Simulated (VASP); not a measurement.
A run of VASP 6.6.1 is set up as follows.

File INCAR:

```
SYSTEM = GaN
PREC = Accurate
ENCUT = 520
EDIFF = 1E-6
ISMEAR = -1
SIGMA = 0.086
LREAL = Auto
LASPH = .TRUE.
NELM = 80
ALGO = Normal
ISIF = 2
LWAVE = .FALSE.
LCHARG = .FALSE.
GGA = PE
NBANDS = 126
```

Contents of KPOINTS:

```
regular mesh
0
G
  2 2 2
  0 0 0
```

Contents of POSCAR:

```
GaN
1.0
    5.3988500000      0.0000000000      0.0000000000
    0.0000000000      5.3988500000      0.0000000000
    0.0000000000      0.0000000000      8.0982740000
Ga N
12 12
Direct
   -0.0018370579     -0.0021552738      0.0009042668
    0.0166578068     -0.0049773563      0.3323010558
   -0.0145395779      0.0037526510      0.6727151983
    0.0083158450      0.5002854312     -0.0114936837
   -0.0011702492      0.5096289025      0.3345695638
   -0.0016622058      0.5019850524      0.6622740846
    0.4982461080     -0.0053844800      0.0079786137
    0.4968291395     -0.0037830279      0.3312570061
    0.5034937070     -0.0015471813      0.6655703425
    0.5048745566      0.5031538198     -0.0052175315
    0.5014203025      0.5099652704      0.3288667437
    0.4915298628      0.4916724858      0.6697070265
    0.2398495976      0.2462111376      0.1581795084
    0.2525958306      0.2512744381      0.5068288625
    0.2488454023      0.2734750919      0.8368132518
    0.2580479176      0.7294981339      0.1649069913
    0.2450264408      0.7394178390      0.4972307679
    0.2505140910      0.7274254702      0.8331554353
    0.7267240246      0.2470652083      0.1666518075
    0.7873072969      0.2583831742      0.4863590686
    0.7574370468      0.2640190040      0.8486324370
    0.7580173555      0.7615368088      0.1630541273
    0.7546581216      0.7480041120      0.5103859168
    0.7377717477      0.7416292359      0.8361410098
```

Potentials or basis: VASP PAW PBE potentials, release 64 (Ga_d, N).

Command:

```bash
$ cat potpaw_PBE.64/Ga_d/POTCAR potpaw_PBE.64/N/POTCAR > POTCAR
$ mpirun -np 1 vasp_std > vasp.out
```

Estimate the band gap on the k mesh.

zero (bands 108 and 109 overlap by 0.13 eV).

Estimate the largest force.

2.304 eV/Å.

Predict the pressure.

9.2 GPa.

Stress tensor (GPa, compression positive):
```
 7.30  0.07  0.03
 0.07  5.68 -0.05
 0.03 -0.05 14.54
```

Caveat: the k points lie up to 0.58 Å⁻¹ apart; the atoms stand as in a frame of molecular dynamics; semilocal functionals underestimate gaps, so a narrow gap can read as zero; forces of over 1 eV/Å act on the atoms, so gaps and moduli don't describe the material at rest.

The PBE single point behind this (24 atoms in its input) took 57 min of wall time on one MPI rank of AMD EPYC 7R13 (Zen 3). The host was shared with other jobs.
